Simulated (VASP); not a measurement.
# Bi (Im-3m) in VASP: a series of runs

Runs on Bi. Level: PBEsol+D3(BJ). Tasks: relaxation of cell and atoms.

Everything below comes from runs of VASP 6.6.1. Logs are shortened: lines on timing, memory, paths and dates and some standing lists are left out, and cuts for length are marked.

### Step 1. The cell of the first run

Symmetry: Im-3m, No. 229, cubic system. The conventional cell has a = 3.617 Å, b = 3.617 Å, c = 3.617 Å, α = 90.00°, β = 90.00°, γ = 90.00°. Bi (site symmetry m-3m) has 14 Bi at 3.13 to 3.62 Å within 4.1 Å.

This isn't the form of Bi at room conditions, which is rhombohedral.

### Step 2. Relaxation of cell and atoms, PBEsol+D3(BJ), target pressure 20.2 GPa, at which the enthalpy is minimised

Contents of INCAR:

```
ALGO = Normal ; EDIFF = 1E-7
EDIFFG = -0.002 ; ENCUT = 500
GGA = PS ; GGA_COMPAT = False
IBRION = 2 ; ISIF = 3
ISMEAR = 0 ; IVDW = 12
LASPH = True ; LCHARG = False
LREAL = False ; LWAVE = False
NELM = 120 ; NELMIN = 4
NSW = 100 ; PREC = Accurate
PSTRESS = 202.0 ; SIGMA = 0.1
```

Contents of KPOINTS:

```
k-points
0
Gamma
  16 16 16
```

Contents of POSCAR:

```
Bi
1.0
   -1.8082683533      1.8082683533      1.8082683533
    1.8082683533     -1.8082683533      1.8082683533
    1.8082683533      1.8082683533     -1.8082683533
Bi
1
Direct
    0.0000000000      0.0000000000      0.0000000000
```

Potentials or basis: VASP PAW PBE potentials, release 64 (Bi_d).

Started as:

```console
> cat potpaw_PBE.64/Bi_d/POTCAR > POTCAR
> mpirun -np 1 vasp_std > vasp.out
```

OUTCAR:

```text
EDIFF = 1E-7
   EDIFFG = -0.002
   ENCUT = 500
   GGA = PS
   IBRION = 2
   ISIF = 3
   ISMEAR = 0
   IVDW = 12
   LASPH = True
   LREAL = False
   NELM = 120
   NELMIN = 4
   NSW = 100
   PREC = Accurate
   PSTRESS = 202.0
 IVDW          = 12

 ion  position               nearest neighbor table
   1  0.000  0.000  0.000-

  LATTYP: Found a body centered cubic cell.
 ALAT       =     3.6165367066

  Lattice vectors:

 A1 = (  -1.8082683533,   1.8082683533,   1.8082683533)
 A2 = (   1.8082683533,  -1.8082683533,   1.8082683533)
 A3 = (   1.8082683533,   1.8082683533,  -1.8082683533)

Analysis of symmetry for initial positions (statically):
=====================================================================
 Subroutine PRICEL returns:
 Original cell was already a primitive cell.

 Routine SETGRP: Setting up the symmetry group for a
 body centered cubic supercell.

 Subroutine GETGRP returns: Found 48 space group operations
 (whereof 48 operations were pure point group operations)
 out of a pool of 48 trial point group operations.

The static configuration has the point symmetry O_h .

Analysis of symmetry for dynamics (positions and initial velocities):
=====================================================================
 Subroutine PRICEL returns:
 Original cell was already a primitive cell.

 Routine SETGRP: Setting up the symmetry group for a
 body centered cubic supercell.

 Subroutine GETGRP returns: Found 48 space group operations
 (whereof 48 operations were pure point group operations)
 out of a pool of 48 trial point group operations.

The dynamic configuration has the point symmetry O_h .

 Subroutine INISYM returns: Found 48 space group operations
 (whereof 48 operations are pure point group operations),
 and found     1 'primitive' translations

----------------------------------------------------------------------------------------

                                     Primitive cell

  volume of cell :      23.6510

  direct lattice vectors                    reciprocal lattice vectors
    -1.808268353  1.808268353  1.808268353     0.000000000  0.276507632  0.276507632
     1.808268353 -1.808268353  1.808268353     0.276507632  0.000000000  0.276507632
     1.808268353  1.808268353 -1.808268353     0.276507632  0.276507632  0.000000000

  length of vectors
     3.132012662  3.132012662  3.132012662     0.391040843  0.391040843  0.391040843

  position of ions in fractional coordinates (direct lattice)
     0.000000000  0.000000000  0.000000000

  ion indices of the primitive-cell ions
   primitive index   ion index
                 1           1

----------------------------------------------------------------------------------------

 KPOINTS: k-points

Automatic generation of k-mesh.
 Grid dimensions read from file:
 generate k-points for:   16   16   16

 Generating k-lattice:

  Cartesian coordinates                     Fractional coordinates (reciprocal lattice)
     0.000000000  0.017281727  0.017281727     0.062500000  0.000000000  0.000000000
     0.017281727  0.000000000  0.017281727     0.000000000  0.062500000  0.000000000
     0.017281727  0.017281727  0.000000000     0.000000000  0.000000000  0.062500000

  Length of vectors
     0.024440053  0.024440053  0.024440053

  Shift w.r.t. Gamma in fractional coordinates (k-lattice)
     0.000000000  0.000000000  0.000000000

 Subroutine IBZKPT returns following result:
 ===========================================

 Found    145 irreducible k-points:

 Following reciprocal coordinates:
            Coordinates               Weight
  0.000000  0.000000  0.000000      1.000000
  0.062500  0.000000  0.000000     12.000000
  0.125000  0.000000  0.000000     12.000000
  0.187500  0.000000  0.000000     12.000000
  0.250000  0.000000  0.000000     12.000000
  0.312500  0.000000  0.000000     12.000000
[... 16 lines left out ...]
  0.187500  0.187500  0.000000     24.000000
  0.250000  0.187500 -0.000000     48.000000
 [... further k-points ...]
   k-points           NKPTS =    145   k-points in BZ     NKDIM =    145   number of bands    NBANDS=     11
   number of dos      NEDOS =    301   number of ions     NIONS =      1
   total plane-waves  NPLWV =  13824
   dimension x,y,z NGX =    24 NGY =   24 NGZ =   24
   dimension x,y,z NGXF=    48 NGYF=   48 NGZF=   48
   ions per type =               1
   NGX,Y,Z   is equivalent  to a cutoff of  12.74, 12.74, 12.74 a.u.
   NGXF,Y,Z  is equivalent  to a cutoff of  25.48, 25.48, 25.48 a.u.
 SYSTEM =  unknown system
   PREC   = accura    normal or accurate (medium, high low for compatibility)
   ISTART =      0    job   : 0-new  1-cont  2-samecut
   ICHARG =      2    charge: 1-file 2-atom 10-const
   ISPIN  =      1    spin polarized calculation?
   LNONCOLLINEAR =      F non collinear calculations
   LSORBIT =      F    spin-orbit coupling
   LASPH  =      T    aspherical Exc in radial PAW
   ENCUT  =  500.0 eV  36.75 Ry    6.06 a.u.   5.71  5.71  5.71*2*pi/ulx,y,z
   NELM   =    120;   NELMIN=  4; NELMDL= -5     # of ELM steps
   EDIFF  = 0.1E-06   stopping-criterion for ELM
   LREAL  =      F    real-space projection
   EDIFFG = -.2E-02   stopping-criterion for IOM
   NSW    =    100    number of steps for IOM
   IBRION =      2    ionic relax: 0-MD 1-quasi-New 2-CG
   NFREE  =      1    steps in history (QN), initial steepest desc. (CG)
   ISIF   =      3    stress and relaxation
   ISYM   =      2    0-nonsym 1-usesym 2-fastsym
   POTIM  = 0.5000    time-step for ionic-motion
   TEBEG  =    0.0;   TEEND  =   0.0 temperature during run
   PSTRESS=  202.0 pullay stress
   NELECT =      15.0000    total number of electrons
   NUPDOWN=      -1.0000    fix difference up-down
   EMIN   =  10.00;   EMAX   =-10.00  energy-range for DOS
   EFERMI =   0.00;   METHOD = LEGACY
   ISMEAR =     0;   SIGMA  =   0.10  broadening in eV -4-tet -1-fermi 0-gaus
   EFERMI_NEDOS =   21; number of points for ismear=-14 and -15
   IALGO  =     38    algorithm
   IMIX   =      4    mixing-type and parameters
     AMIX     =   0.40;   BMIX     =  1.00
     AMIX_MAG =   1.60;   BMIX_MAG =  1.00
  volume/ion in A,a.u.               =      23.65       159.60
  Fermi-wavevector in a.u.,A,eV,Ry     =   1.406552  2.657997 26.917599  1.978388
  Thomas-Fermi vector in A             =   2.528901
   LORBIT       =      0    0 simple, 1 ext, 2 COOP (PROOUT), +10 PAW based schemes
   GGA     = PS    functional components
   LHFCALC =     F    Hartree Fock is set to
   AEXX    =    0.0000 exact exchange contribution
   IVDW    =    12    specifies the selected vdW correction
   LEPSILON=     F    determine dielectric tensor
   LRPA    =     F    only Hartree local field effects (RPA)
 conjugate gradient relaxation of ions
 non-spin polarized calculation
 Gauss-broadening in eV      SIGMA  =   0.10
  energy-cutoff  :      500.00
  volume of cell :       23.65
 maximum number of plane-waves:       616
   NGX = 11   NGY = 11   NGZ = 11

--------------------------------------- Ionic step        1  -------------------------------------------

 number of electron      15.0000006 magnetization

 Free energy of the ion-electron system (eV)
  ---------------------------------------------------
  ext. energy  EPLUGINS =         0.00000000
  ---------------------------------------------------
  free energy    TOTEN  =        -3.82405574 eV

  energy without entropy =       -3.82042610  energy(sigma->0) =       -3.82224092

------------------------ aborting loop because EDIFF is reached ----------------------------------------

 Edisp (eV)   -0.69741

 E8    (eV) :    -0.4999

  FORCE on cell =-STRESS in cart. coord.  units (eV):
  Direction    XX          YY          ZZ          XY          YZ          ZX
  --------------------------------------------------------------------------------------
  -------------------------------------------------------------------------------------
  Total       2.97801     2.97801     2.97801    -0.00000    -0.00000     0.00000
  in kB     201.73843   201.73843   201.73843    -0.00000    -0.00000     0.00000
  external pressure =       -0.26 kB  Pullay stress =      202.00 kB
[... 145 lines left out ...]
  enthalpy is  TOTEN    =        -1.5395918847 eV   P V=        2.9814335887

--------------------------------------- Ionic step        5  -------------------------------------------

 number of electron      15.0000006 magnetization

 Free energy of the ion-electron system (eV)
  ---------------------------------------------------
  ext. energy  EPLUGINS =         0.00000000
  ---------------------------------------------------
  free energy    TOTEN  =        -3.82376673 eV

  energy without entropy =       -3.82013624  energy(sigma->0) =       -3.82195148

 E-fermi :  11.5805     XC(G=0): -11.8170

 val. band max:       11.5555031092   @ k =  -0.4375   0.5000   0.1250
 cond. band min:      11.5811739902   @ k =   0.3125   0.1250   0.0625
 fundamental gap:      0.0256708810
 Fermi energy:        11.5804872854

 k-point     1 :       0.0000    0.0000    0.0000
  band No.  band energies     occupation
      1     -11.6637      2.00000
      2     -11.6637      2.00000
      3     -11.6637      2.00000
      4     -11.3552      2.00000
      5     -11.3552      2.00000
      6      -4.1859      2.00000
      7      19.0714      0.00000
      8      19.0714      0.00000
      9      19.0714      0.00000
     10      22.0308      0.00000
     11      22.0308      0.00000
[... 309 lines left out ...]
 k-point    24 :       0.2500    0.1875   -0.0000
  band No.  band energies     occupation
      1     -11.7097      2.00000
      2     -11.5911      2.00000
      3     -11.4039      2.00000
      4     -11.3860      2.00000
      5     -11.2814      2.00000
      6      -0.6934      2.00000
      7       8.1299      2.00000
      8      11.2973      1.99994
      9      15.2720      0.00000
     10      21.0263      0.00000
     11      22.1533      0.00000

 [... further k-points ...]

------------------------ aborting loop because EDIFF is reached ----------------------------------------

 Edisp (eV)   -0.69747

 E8    (eV) :    -0.4999

  FORCE on cell =-STRESS in cart. coord.  units (eV):
  Direction    XX          YY          ZZ          XY          YZ          ZX
  --------------------------------------------------------------------------------------
  -------------------------------------------------------------------------------------
  Total       2.98168     2.98168     2.98168     0.00000     0.00000     0.00000
  in kB     202.00225   202.00225   202.00225     0.00000     0.00000     0.00000
  external pressure =        0.00 kB  Pullay stress =      202.00 kB
[... 16 lines left out ...]
  FREE ENERGIE OF THE ION-ELECTRON SYSTEM (eV)
  ---------------------------------------------------
  free  energy   TOTEN  =        -4.5212338320 eV

  energy  without entropy=       -4.5176033482  energy(sigma->0) =       -4.51941859

  enthalpy is  TOTEN    =        -1.5395917807 eV   P V=        2.9816420513

 reached required accuracy - stopping structural energy minimisation
```

It took 81 s on 1 thread of AMD EPYC (Zen 3), shared host; peak memory 0.14 GiB.

Results:

```
Free energy                                                : -4.5212 eV
Energy change on relaxing (the run minimises the enthalpy) : +0.2 meV/atom
Ionic steps                                                : 5
Pressure after relaxing                                    : 20.2 GPa
Band gap on the k mesh                                     : zero (an odd number of electrons rules out a gap without spin polarisation)
Dispersion energy per atom                                 : -0.697 eV
```

Step by step:
```
step  energy change (eV)  largest force (eV/Å)  pressure (GPa)  volume (Å³)
   1              0.0000                0.0000           20.17        23.65
   2              0.0017                0.0000           20.27        23.64
   3              0.0009                0.0000           20.23        23.64
   4              0.0004                0.0000           20.22        23.65
   5              0.0002                0.0000           20.20        23.65
```

Final structure:
```xyz
1
Lattice="-1.8082 1.8082 1.8082 1.8082 -1.8082 1.8082 1.8082 1.8082 -1.8082" Properties=species:S:1:pos:R:3 pbc="T T T"
Bi    0.0000    0.0000    0.0000
```

Caveat: the cell is relaxed towards a set pressure, so the run minimises the enthalpy, not the energy; the PAW data sets were made with another functional, which shifts forces and pressure a little; spin-orbit coupling is left out, which moves the levels of the heavy elements.

### Step 3. Relaxation of cell and atoms, PBEsol+D3(BJ), target pressure 20.2 GPa, at which the enthalpy is minimised

This run uses another cell than the first one, of 31.12 Å³/atom.

Contents of INCAR:

```
SYSTEM = Bi
PREC = Accurate
ENCUT = 500
EDIFF = 1E-7
ISMEAR = 0
SIGMA = 0.1
LREAL = .FALSE.
LASPH = .TRUE.
NELM = 120
ALGO = Normal
ISIF = 3
LWAVE = .FALSE.
LCHARG = .FALSE.
GGA = PS
IVDW = 12
IBRION = 2
NSW = 100
EDIFFG = -0.002
PSTRESS = 202.0
GGA_COMPAT = .FALSE.
NELMIN = 4
```

Contents of KPOINTS:

```
Automatic mesh
0
G
  16 16 16
  0 0 0
```

Contents of POSCAR:

```
Bi
1.0
   -1.9814305318      1.9814305318      1.9814305318
    1.9814305318     -1.9814305318      1.9814305318
    1.9814305318      1.9814305318     -1.9814305318
Bi
1
Direct
    0.0000000000      0.0000000000      0.0000000000
```

Potentials or basis: VASP PAW PBE potentials, release 64 (Bi_d).

Started as:

```console
> cat potpaw_PBE.64/Bi_d/POTCAR > POTCAR
> mpirun -np 1 vasp_std > vasp.out
```

Wall time 4.5 min (1 thread of Intel Xeon (Emerald Rapids), shared host); peak memory 0.22 GiB.

Results (log left out):

```yaml
Free_energy: -4.5261 eV
Relaxed_volume: 23.66 Å³/atom
Relaxed_cell: a = 3.132 Å, b = 3.132 Å, c = 3.132 Å, α = 109.47°, β = 109.47°, γ = 109.47°
Space_group_after_relaxing_to_0.1_Å: Im-3m (No. 229)
Energy_change_on_relaxing_the_run_minimises_the_enthalpy: +209.4 meV/atom
Ionic_steps: 8
Pressure_after_relaxing: 20.2 GPa
Band_gap_on_the_k_mesh: zero (an odd number of electrons rules out a gap without spin polarisation)
Dispersion_energy_per_atom: -0.697 eV
```

Step by step:
```
step  energy change (eV)  largest force (eV/Å)  pressure (GPa)  volume (Å³)
   1              0.0000                0.0000           -4.93        31.12
   2              6.1432                0.0000          267.85        13.91
   3              0.1025                0.0000           14.26        24.65
   4              0.1537                0.0000           17.26        24.13
   5              0.2087                0.0000           20.17        23.66
   6              0.2261                0.0000           21.05        23.53
   7              0.1801                0.0000           18.68        23.90
   8              0.2094                0.0000           20.20        23.66
```

Final structure:
```
Bi
1.0
    -1.80843    1.80843    1.80843
     1.80843   -1.80843    1.80843
     1.80843    1.80843   -1.80843
Bi
1
Cartesian
  0.0000 0.0000 0.0000
```

Levels at points of the mesh, in eV from the Fermi level:
```csv
k point,band 4,band 5,band 6,band 7,band 8,band 9,band 10,band 11
"(0.00, 0.00, 0.00)",-22.93,-22.93,-15.76,7.49,7.49,7.49,10.45,10.45
"(0.50, 0.00, 0.00)",-22.95,-22.74,-10.87,-6.84,2.21,4.15,7.24,8.49
"(0.50, 0.50, 0.50)",-22.79,-22.79,-7.24,-2.45,-2.45,-2.45,3.37,3.37
```

Caveat: the cell is relaxed towards a set pressure, so the run minimises the enthalpy, not the energy; the volume moved by over 15 % at a fixed basis, so the end points are rough; the PAW data sets were made with another functional, which shifts forces and pressure a little; spin-orbit coupling is left out, which moves the levels of the heavy elements.

The gap in the log of VASP goes by the Fermi energy; the results here count the filled bands.